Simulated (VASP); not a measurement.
A run of VASP 6.6.1:

File INCAR:

```
PREC = Accurate ; ENCUT = 520
EDIFF = 1E-7 ; ISMEAR = -1
SIGMA = 0.01 ; LREAL = Auto
LASPH = True ; NELM = 60
ALGO = Normal ; ISIF = 2
LWAVE = False ; LCHARG = False
GGA = PE ; NELECT = 266.0
NBANDS = 154
```

Contents of KPOINTS:

```
Automatic mesh
0
Gamma
  1 1 1
  0.25 0.25 0.25
```

POSCAR

```
LiGa12O18
1.0
    0.0000000000      9.2496621800      0.0000000000
   -1.3977182400      0.0000000000      5.7085775500
    6.2279771500     -1.5416103600      0.0067278600
Ga O Li
12 18 1
Direct
    0.1180720379      0.6542095989      0.6970947360
    0.2227069360      0.3214564514      0.3189457654
    0.3132903024      0.2120631403      0.8430652092
    0.0238385594      0.7812869156      0.1548849262
    0.4480506513      0.6939926501      0.6860983338
    0.5558130355      0.3156093540      0.3262467571
    0.6360598929      0.2134071331      0.8197303240
    0.3671184745      0.7999437691      0.1891598896
    0.7770634755      0.6962977450      0.6783821776
    0.8832330078      0.3208903961      0.3195983538
    0.9687850369      0.2112122266      0.8408127523
    0.6954235721      0.7996525340      0.1795185464
    0.1732673599      0.7401646659      0.0117880545
    0.1668034287      0.2639642377      0.9983690732
    0.2747025224      0.4287114345      0.6564428737
    0.0574976439      0.5729760143      0.3511836793
    0.0507991348      0.1053464776      0.3069427392
    0.2743589895      0.8973605577      0.6799668909
    0.5000990488      0.7487074081      0.0090897742
    0.5058514004      0.2652883880      1.0037749991
    0.6089073188      0.4440668223      0.6550350211
    0.3906700221      0.5694364211      0.3545994952
    0.3882651946      0.1143950832      0.3306402048
    0.6100518009      0.9000121680      0.6712627733
    0.8290074054      0.7435956443     -0.0011432440
    0.8285986956      0.2646987926      0.9992871223
    0.9464158908      0.4296264233      0.6573456765
    0.7277044861      0.5717160730      0.3520739770
    0.7240647550      0.1116100604      0.3353166030
    0.9537228748      0.8956458279      0.6833447223
    1.0906007155      0.9896227906      0.5432168409
```

Potentials or basis: VASP PAW PBE potentials, release 64 (Ga_d, O, Li_sv).

Command:

```bash
$ cat potpaw_PBE.64/Ga_d/POTCAR potpaw_PBE.64/O/POTCAR potpaw_PBE.64/Li_sv/POTCAR > POTCAR
$ mpirun -np 1 vasp_std > vasp.out
```

Hardware: 1 thread of Oxide Virtual Turin-like Processor, on a shared host.

Q: How long does it take, and how much memory?

A: Run time: 2.6 min on 1 thread of Oxide Virtual Turin-like Processor, with other jobs on the host, peak memory 0.35 GiB. Counts: scf iterations 19, k points 1.
